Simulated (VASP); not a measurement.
# Si16C (a cell with a defect) in VASP: single point with r2SCAN

Aim: the single point of Si16C (a cell with a defect) with r2SCAN.

All numbers are computed with VASP 6.6.1; they aren't measurements. Logs are shortened: lines on timing, memory, paths and dates and some standing lists are left out, and cuts for length are marked.

## 1. The cell of the first run

The cell holds a defect, 17 atoms: a = 7.679 Å, b = 7.679 Å, c = 7.679 Å, α = 60.00°, β = 60.00°, γ = 60.00°.

## 2. Single point, r2SCAN, collinear spin

Contents of POSCAR:

```
Si16C
1.0
    0.0000000000      5.4300000000      5.4300000000
    5.4300000000      0.0000000000      5.4300000000
    5.4300000000      5.4300000000      0.0000000000
Si C
16 1
Direct
    0.0262707182      0.0135819521      0.0345395948
    0.1453038674      0.1855616943      0.1086924494
   -0.0069152855      0.0617771639      0.4645395948
    0.1450460405      0.0926703499      0.6488029466
   -0.0308287293      0.5285635359      0.0170534070
    0.1580755064      0.6209852670      0.0944475138
    0.0967863720      0.4518324125      0.4469337017
    0.0394290976      0.6780478821      0.6468324125
    0.4859023941     -0.0268232044     -0.0090331492
    0.6579926335      0.0844198895      0.1154143646
    0.4886095764      0.0375230203      0.4757366483
    0.6255801105      0.1437937385      0.5933885820
    0.5640331492      0.4831675875     -0.0593922652
    0.6164917127      0.5873388582      0.1306353591
    0.4373664825      0.5051381215      0.5334990792
    0.5903959484      0.6731767956      0.5872283610
    0.8567311234      0.6035819521      0.5831952118
```

Contents of INCAR.step1:

```
SYSTEM = Si16C
  ALGO = Normal
  EDIFF = 1E-4
  ENCUT = 520
  GGA = PE
  ISMEAR = -1
  ISPIN = 2
  LASPH = .TRUE.
  LCHARG = .FALSE.
  LREAL = Auto
  LWAVE = .TRUE.
  MAGMOM = 0 0 0 0 0 0 0 0 0 0 0 0 0 0 0 0 1
  NBANDS = 52
  NELM = 150
  PREC = Accurate
  SIGMA = 0.05
```

Contents of INCAR.step2:

```
SYSTEM = Si16C
  ALGO = Normal
  EDIFF = 1E-7
  ENCUT = 520
  ISIF = 2
  ISMEAR = -1
  ISPIN = 2
  ISTART = 1
  LASPH = .TRUE.
  LCHARG = .TRUE.
  LELF = .TRUE.
  LMIXTAU = .TRUE.
  LORBIT = 11
  LREAL = Auto
  LVHAR = .TRUE.
  LWAVE = .FALSE.
  MAGMOM = 0 0 0 0 0 0 0 0 0 0 0 0 0 0 0 0 1
  METAGGA = R2SCAN
  NBANDS = 52
  NELM = 150
  PREC = Accurate
  SIGMA = 0.05
```

Contents of KPOINTS:

```
k-points
0
G
  2 2 2
  0 0 0
```

Potentials or basis: VASP PAW PBE potentials, release 64 (Si, C).

Launch:

```
$ cat potpaw_PBE.64/Si/POTCAR potpaw_PBE.64/C/POTCAR > POTCAR
$ cp INCAR.step1 INCAR
$ mpirun -np 1 vasp_std > vasp.out
$ cp INCAR.step2 INCAR
$ mpirun -np 1 vasp_std > vasp.out
```

OUTCAR:

```text
SYSTEM = Si16C
   EDIFF = 1E-7
   ENCUT = 520
   ISIF = 2
   ISMEAR = -1
   ISPIN = 2
   ISTART = 1
   LASPH = .TRUE.
   LORBIT = 11
   LREAL = Auto
   METAGGA = R2SCAN
   NELM = 150
   PREC = Accurate

 ion  position               nearest neighbor table
   1  0.026  0.014  0.035-   2 2.32  10 2.39   4 2.46   6 2.52
   2  0.145  0.186  0.109-   5 2.19   3 2.25   9 2.27   1 2.32
   3  0.993  0.062  0.465-   2 2.25  12 2.32   4 2.38   8 2.47
   4  0.145  0.093  0.649-  11 2.20   7 2.33   3 2.38   1 2.46
   5  0.969  0.529  0.017-   2 2.19  14 2.26   6 2.30   8 2.35
   6  0.158  0.621  0.094-   7 2.25   5 2.30   1 2.52  13 2.55
   7  0.097  0.452  0.447-  17 1.73   6 2.25   4 2.33   8 2.61  11 3.10
   8  0.039  0.678  0.647-  17 2.07   5 2.35   3 2.47  15 2.51   7 2.61
   9  0.486  0.973  0.991-   2 2.27  14 2.42  12 2.51  10 2.57
  10  0.658  0.084  0.115-  11 2.31   1 2.39  13 2.52   9 2.57
  11  0.489  0.038  0.476-   4 2.20  12 2.27  16 2.29  10 2.31   7 3.10
  12  0.626  0.144  0.593-  11 2.27  15 2.32   3 2.32   9 2.51
  13  0.564  0.483  0.941-  14 2.24  16 2.31  10 2.52   6 2.55  17 2.61
  14  0.616  0.587  0.131-  13 2.24   5 2.26   9 2.42  15 2.55
  15  0.437  0.505  0.533-  12 2.32  16 2.40   8 2.51  14 2.55
  16  0.590  0.673  0.587-  17 1.82  11 2.29  13 2.31  15 2.40
  17  0.857  0.604  0.583-   7 1.73  16 1.82   8 2.07  13 2.61

  LATTYP: Found a face centered cubic cell.
 ALAT       =    10.8600000000

  Lattice vectors:

 A1 = (   0.0000000000,   5.4300000000,   5.4300000000)
 A2 = (   5.4300000000,   0.0000000000,   5.4300000000)
 A3 = (   5.4300000000,   5.4300000000,   0.0000000000)

Analysis of symmetry for initial positions (statically):
=====================================================================
 Subroutine PRICEL returns:
 Original cell was already a primitive cell.

 Routine SETGRP: Setting up the symmetry group for a
 face centered cubic supercell.

 Subroutine GETGRP returns: Found  1 space group operations
 (whereof  1 operations were pure point group operations)
 out of a pool of 48 trial point group operations.

The static configuration has the point symmetry C_1 .

Analysis of symmetry for dynamics (positions and initial velocities):
=====================================================================
 Subroutine PRICEL returns:
 Original cell was already a primitive cell.

 Routine SETGRP: Setting up the symmetry group for a
 face centered cubic supercell.

 Subroutine GETGRP returns: Found  1 space group operations
 (whereof  1 operations were pure point group operations)
 out of a pool of 48 trial point group operations.

The dynamic configuration has the point symmetry C_1 .

Analysis of structural, dynamic, and magnetic symmetry:
=====================================================================
 Subroutine PRICEL returns:
 Original cell was already a primitive cell.

 Routine SETGRP: Setting up the symmetry group for a
 face centered cubic supercell.

 Subroutine GETGRP returns: Found  1 space group operations
 (whereof  1 operations were pure point group operations)
 out of a pool of 48 trial point group operations.

The overall configuration has the point symmetry C_1 .

 Subroutine INISYM returns: Found  1 space group operations
 (whereof  1 operations are pure point group operations),
 and found     1 'primitive' translations

----------------------------------------------------------------------------------------

                                     Primitive cell

  volume of cell :     320.2060

  direct lattice vectors                    reciprocal lattice vectors
     0.000000000  5.430000000  5.430000000    -0.092081031  0.092081031  0.092081031
     5.430000000  0.000000000  5.430000000     0.092081031 -0.092081031  0.092081031
     5.430000000  5.430000000  0.000000000     0.092081031  0.092081031 -0.092081031

  length of vectors
     7.679179644  7.679179644  7.679179644     0.159489025  0.159489025  0.159489025

  position of ions in fractional coordinates (direct lattice)
     0.026270718  0.013581952  0.034539595
     0.145303867  0.185561694  0.108692449
     0.993084715  0.061777164  0.464539595
     0.145046040  0.092670350  0.648802947
[... 73 lines left out ...]
   dimension x,y,z NGX =    60 NGY =   60 NGZ =   60
   dimension x,y,z NGXF=   120 NGYF=  120 NGZF=  120
   ions per type =              16   1
   NGX,Y,Z   is equivalent  to a cutoff of  12.99, 12.99, 12.99 a.u.
   NGXF,Y,Z  is equivalent  to a cutoff of  25.98, 25.98, 25.98 a.u.
 SYSTEM =  Si16C
   PREC   = accura    normal or accurate (medium, high low for compatibility)
   ISTART =      1    job   : 0-new  1-cont  2-samecut
   ICHARG =      0    charge: 1-file 2-atom 10-const
   ISPIN  =      2    spin polarized calculation?
   LNONCOLLINEAR =      F non collinear calculations
   LSORBIT =      F    spin-orbit coupling
   LASPH  =      T    aspherical Exc in radial PAW
   ENCUT  =  520.0 eV  38.22 Ry    6.18 a.u.  14.28 14.28 14.28*2*pi/ulx,y,z
   NELM   =    150;   NELMIN=  2; NELMDL=  0     # of ELM steps
   EDIFF  = 0.1E-06   stopping-criterion for ELM
   LREAL  =      T    real-space projection
   EDIFFG = 0.1E-05   stopping-criterion for IOM
   NSW    =      0    number of steps for IOM
   IBRION =     -1    ionic relax: 0-MD 1-quasi-New 2-CG
   NFREE  =      0    steps in history (QN), initial steepest desc. (CG)
   ISIF   =      2    stress and relaxation
   ISYM   =      2    0-nonsym 1-usesym 2-fastsym
   POTIM  = 0.5000    time-step for ionic-motion
   TEBEG  =    0.0;   TEEND  =   0.0 temperature during run
   PSTRESS=    0.0 pullay stress
   NELECT =      68.0000    total number of electrons
   NUPDOWN=      -1.0000    fix difference up-down
   EMIN   =  10.00;   EMAX   =-10.00  energy-range for DOS
   EFERMI =   0.00;   METHOD = LEGACY
   ISMEAR =    -1;   SIGMA  =   0.05  broadening in eV -4-tet -1-fermi 0-gaus
   EFERMI_NEDOS =   21; number of points for ismear=-14 and -15
   IALGO  =     38    algorithm
   IMIX   =      4    mixing-type and parameters
     AMIX     =   0.40;   BMIX     =  1.00
     AMIX_MAG =   1.60;   BMIX_MAG =  1.00
  volume/ion in A,a.u.               =      18.84       127.11
  Fermi-wavevector in a.u.,A,eV,Ry     =   0.976715  1.845724 12.979587  0.953973
  Thomas-Fermi vector in A             =   2.107356
   LORBIT       =     11    0 simple, 1 ext, 2 COOP (PROOUT), +10 PAW based schemes
   METAGGA = R2SCAN    functional components
   LHFCALC =     F    Hartree Fock is set to
   AEXX    =    0.0000 exact exchange contribution
   IVDW    =     0    specifies the selected vdW correction
   LEPSILON=     F    determine dielectric tensor
   LRPA    =     F    only Hartree local field effects (RPA)
 spin polarized calculation
  energy-cutoff  :      520.00
  volume of cell :      320.21
 maximum number of plane-waves:      8646
 NGX is ok and might be reduce to    60

 number of electron      68.0000000 magnetization       0.0000983

 Free energy of the ion-electron system (eV)
  ---------------------------------------------------
  ext. energy  EPLUGINS =         0.00000000
  ---------------------------------------------------
  free energy    TOTEN  =      -142.10001660 eV

  energy without entropy =     -142.05617388  energy(sigma->0) =     -142.07809524

 E-fermi :   6.4401     XC(G=0): -10.0612

 val. band max:        6.4365577543   @ k =   0.5000   0.0000   0.0000
 cond. band min:       6.4402130182   @ k =   0.0000   0.0000   0.0000
 fundamental gap:      0.0036552639
 Fermi energy:         6.4400970229

 spin component 1

 k-point     1 :       0.0000    0.0000    0.0000
  band No.  band energies     occupation
      1      -7.7604      1.00000
      2      -6.0385      1.00000
      3      -4.7344      1.00000
      4      -4.3801      1.00000
      5      -3.9507      1.00000
      6      -3.5439      1.00000
[... 381 lines left out ...]
     45      10.0581      0.00000
     46      10.2585      0.00000
 Fermi energy:         6.4400970229

 spin component 2

 k-point     1 :       0.0000    0.0000    0.0000
  band No.  band energies     occupation
      1      -7.7604      1.00000
      2      -6.0385      1.00000
      3      -4.7344      1.00000
      4      -4.3801      1.00000
      5      -3.9507      1.00000
      6      -3.5439      1.00000
[... 381 lines left out ...]
     45      10.0581      0.00000
     46      10.2585      0.00000
 [bands above 46 left out]

------------------------ aborting loop because EDIFF is reached ----------------------------------------

  FORCE on cell =-STRESS in cart. coord.  units (eV):
  Direction    XX          YY          ZZ          XY          YZ          ZX
  --------------------------------------------------------------------------------------
  -------------------------------------------------------------------------------------
  Total        9.1834461      2.9016580     -0.5518314     -4.8598531     -0.2961614     -2.3617591
  in kB       45.9501339     14.5186863     -2.7611341    -24.3166777     -1.4818683    -11.8172572
  external PRESSURE =      19.2358954 kB  Pullay stress =       0.0000000 kB

 VOLUME and BASIS-vectors are now :
 -----------------------------------------------------------------------------
  energy-cutoff  :      520.00
  volume of cell :      320.21
      direct lattice vectors                 reciprocal lattice vectors
     0.000000000  5.430000000  5.430000000    -0.092081031  0.092081031  0.092081031
     5.430000000  0.000000000  5.430000000     0.092081031 -0.092081031  0.092081031
     5.430000000  5.430000000  0.000000000     0.092081031  0.092081031 -0.092081031

 POSITION                                       TOTAL-FORCE (eV/Angst)
 -----------------------------------------------------------------------------------
      0.26130      0.33020      0.21640        -1.855995     -1.024497     -1.320255
      1.59780      1.37920      1.79660        -1.408152      0.414670     -1.142121
      2.85790      7.91490      5.72790         0.615831      1.759876     -1.200570
      4.02620      4.31060      1.29080         1.154381     -1.074347     -0.836628
      2.96270      5.35520      8.13270         0.564182     -0.941950      1.499160
      3.88480      1.37120      4.23030         0.345184      0.289779      1.716084
[... 9 lines left out ...]
      6.84400      6.39450      6.86120         0.070934      0.618393      0.192098
      6.44420      7.81880      7.92950         1.493842      0.875213      0.770631
 -----------------------------------------------------------------------------------
    total drift:                               -0.005018      0.000649     -0.001814

  FREE ENERGIE OF THE ION-ELECTRON SYSTEM (eV)
  ---------------------------------------------------
  free  energy   TOTEN  =      -142.1000165987 eV

  energy  without entropy=     -142.0561738777  energy(sigma->0) =     -142.07809524

 total charge

# of ion       s       p       d       tot
------------------------------------------
    1        0.747   0.902   0.000   1.649
    2        0.751   1.033   0.000   1.784
    3        0.746   0.949   0.000   1.695
    4        0.754   0.966   0.000   1.720
    5        0.749   1.017   0.000   1.766
    6        0.767   0.915   0.000   1.682
[... 9 lines left out ...]
   16        0.762   0.948   0.000   1.710
   17        0.908   1.530   0.000   2.438
--------------------------------------------------
tot         12.976  16.600   0.000  29.576

 magnetization (x)

# of ion       s       p       d       tot
------------------------------------------
    1        0.000   0.000   0.000   0.000
    2        0.000   0.000   0.000   0.000
    3        0.000  -0.000   0.000   0.000
    4        0.000   0.000   0.000   0.000
    5        0.000   0.000   0.000   0.000
    6        0.000   0.000   0.000   0.000
[... 9 lines left out ...]
   16        0.000   0.000   0.000   0.000
   17        0.000   0.000   0.000   0.000
--------------------------------------------------
tot          0.000   0.000   0.000   0.000
```

It took 64 min on 1 thread of Intel Xeon 8259CL, shared host; peak memory 0.8 GiB.

Results:

* Free energy: -142.1000 eV
* Pressure: 1.9 GPa
* Largest force: 2.679 eV/Å
* Band gap on the k mesh: zero (filled and empty bands overlap)
* Net moment: 0.00 μB per cell
* Valence electrons inside the program's atomic spheres: Si 1.65, 1.78, 1.70, 1.72, 1.77, 1.68, 1.76, 1.60, 1.64, 1.67, 1.71 (each value once); C 2.44

Forces on the atoms (eV/Å):
```
Si  -1.856 -1.024 -1.320
Si  -1.408  0.415 -1.142
Si   0.616  1.760 -1.201
Si   1.154 -1.074 -0.837
Si   0.564 -0.942  1.499
Si   0.345  0.290  1.716
Si  -0.868  1.100 -0.430
Si  -1.082 -1.145 -0.047
Si  -0.663  1.386  2.195
Si  -0.112 -1.508  0.695
Si  -1.123  0.224  0.333
Si   1.393  0.864 -0.814
Si  -0.370 -0.537 -2.054
Si   2.555 -0.045 -0.273
Si  -0.710 -1.257  0.717
Si   0.071  0.618  0.192
C    1.494  0.875  0.771
```

Levels at points of the mesh, in eV from the Fermi level:
Spin up:
| k point | band 30 | band 31 | band 32 | band 33 | band 34 | band 35 | band 36 | band 37 | band 38 | band 39 |
| --- | --- | --- | --- | --- | --- | --- | --- | --- | --- | --- |
| (0.00, 0.00, 0.00) | -1.44 | -1.38 | -0.96 | -0.84 | -0.49 | -0.30 | 0.00 | 0.18 | 0.42 | 0.66 |
| (0.50, 0.00, 0.00) | -1.63 | -1.31 | -1.13 | -0.82 | 0.00 | 0.23 | 0.73 | 0.94 | 1.04 | 1.29 |
| (0.00, 0.50, 0.00) | -2.12 | -1.58 | -1.24 | -0.91 | 0.01 | 0.15 | 0.51 | 0.78 | 1.09 | 1.10 |
| (0.00, 0.00, 0.50) | -2.18 | -1.45 | -1.23 | -1.05 | -0.24 | 0.30 | 0.63 | 0.79 | 1.02 | 1.16 |
| (0.50, 0.50, 0.50) | -1.86 | -1.46 | -1.21 | -0.97 | -0.43 | 0.39 | 0.79 | 0.88 | 1.03 | 1.29 |
| (0.50, 0.50, 0.00) | -2.18 | -2.04 | -1.77 | -1.39 | 0.00 | 0.70 | 1.20 | 1.28 | 1.61 | 1.98 |
| (0.00, 0.50, 0.50) | -2.06 | -1.85 | -1.50 | -0.77 | -0.13 | 0.44 | 0.68 | 1.24 | 1.53 | 1.72 |
| (0.50, 0.00, 0.50) | -2.08 | -2.02 | -1.61 | -1.18 | -0.35 | 0.66 | 1.00 | 1.13 | 1.56 | 1.89 |
Spin down:
```tsv
k point	band 31	band 32	band 33	band 34	band 35	band 36	band 37	band 38
(0.00, 0.00, 0.00)	-1.38	-0.96	-0.84	-0.49	-0.30	0.00	0.18	0.42
(0.50, 0.00, 0.00)	-1.31	-1.13	-0.82	0.00	0.23	0.73	0.94	1.04
(0.00, 0.50, 0.00)	-1.58	-1.24	-0.91	0.01	0.15	0.51	0.78	1.09
(0.00, 0.00, 0.50)	-1.45	-1.23	-1.05	-0.24	0.30	0.63	0.79	1.02
(0.50, 0.50, 0.50)	-1.46	-1.21	-0.97	-0.43	0.39	0.79	0.88	1.03
(0.50, 0.50, 0.00)	-2.04	-1.77	-1.39	0.00	0.70	1.20	1.28	1.61
(0.00, 0.50, 0.50)	-1.85	-1.50	-0.77	-0.13	0.44	0.68	1.24	1.53
(0.50, 0.00, 0.50)	-2.02	-1.61	-1.18	-0.35	0.66	1.00	1.13	1.56
```

Caveat: the k points lie up to 0.50 Å⁻¹ apart; the atoms stand as in a frame of molecular dynamics; the PAW data sets were made with another functional, which shifts forces and pressure a little.
